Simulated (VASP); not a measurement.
Write the native input for VASP 6.6.1 that does the following.

```yaml
Task: relaxation of cell and atoms
Functional: PBE
Potentials_or_basis: VASP PAW PBE potentials, release 64 (Si, I)
Cutoff: 600 eV
k_mesh: 6 × 6 × 2
Occupations: gaussian, width 0.1 eV
Spin: no spin polarisation
Dipole_correction: no
Further_INCAR_settings: ALGO = Normal; EDIFF = 1e-06; IBRION = 2; EDIFFG = -0.04; NSW = 90; ISIF = 3
```

The structure of Si2I lies in POSCAR:

```
Si2I
1.0
    3.6143769800      0.0000000000      0.0000000000
    0.0000000000      3.6143769800      0.0000000000
    0.0000000000      0.0000000000     10.5293492300
Si I
4 2
Direct
    0.5000000000      0.0000000000      0.7552999900
    0.0000000000      0.5000000000      0.2447000100
    0.5000000000      0.0000000000      0.0776000000
    0.0000000000      0.5000000000      0.9224000000
    0.5000000000      0.0000000000      0.3664999900
    0.0000000000      0.5000000000      0.6335000100
```

The cell was generated, and may not be a known phase.

The input as run:

INCAR

```
SYSTEM = Si2I
PREC     = Accurate       ! precision mode
ENCUT    = 600            ! plane-wave cutoff, eV
EDIFF    = 1E-6           ! SCF threshold, eV
ISMEAR   = 0              ! smearing method
SIGMA    = 0.1            ! smearing width, eV
LREAL    = .False.        ! projectors in reciprocal space
LASPH    = .True.         ! aspherical terms in the spheres
NELM     = 60             ! most SCF steps
ALGO     = Normal         ! electronic algorithm
ISIF     = 3              ! what is computed and relaxed
LWAVE    = .False.        ! write WAVECAR
LCHARG   = .False.        ! write CHGCAR
GGA      = PE             ! functional
IBRION   = 2              ! ionic algorithm
NSW      = 90             ! ionic steps
EDIFFG   = -0.04          ! ionic threshold
```

KPOINTS

```
Automatic mesh
0
Gamma
  6 6 2
  0 0 0
```

Potentials or basis: VASP PAW PBE potentials, release 64 (Si, I).

Run with:

```console
$ cat potpaw_PBE.64/Si/POTCAR potpaw_PBE.64/I/POTCAR > POTCAR
$ mpirun -np 1 vasp_std > vasp.out
```

Results of the run:

| Item | Value |
| --- | --- |
| Relaxed volume | 24.63 Å³/atom |
| Relaxed cell | a = 3.346 Å, b = 3.346 Å, c = 13.203 Å, α = 90.00°, β = 90.00°, γ = 90.00° |
| Space group after relaxing (to 0.1 Å) | P4/nmm (No. 129) |
| Energy gained by relaxing | 496.0 meV/atom |
| Ionic steps | 31 |
| Pressure after relaxing | 0.0 GPa |
| Largest force after relaxing | 0.019 eV/Å |
| Band gap on the k mesh | zero (bands 15 and 16 overlap by 3.06 eV) |

Caveat: a cell axis changed by over 15 % at a fixed basis, so the end point is rough; spin-orbit coupling is left out, which moves the levels of the heavy elements; this functional lacks dispersion, which binds layers or chains, so the pressure and a relaxed spacing across them are unreliable.

It took 15 min on 1 thread of Intel(R) Xeon(R) Platinum 8488C (Sapphire Rapids), with other jobs on the host, peak memory 0.3 GiB.
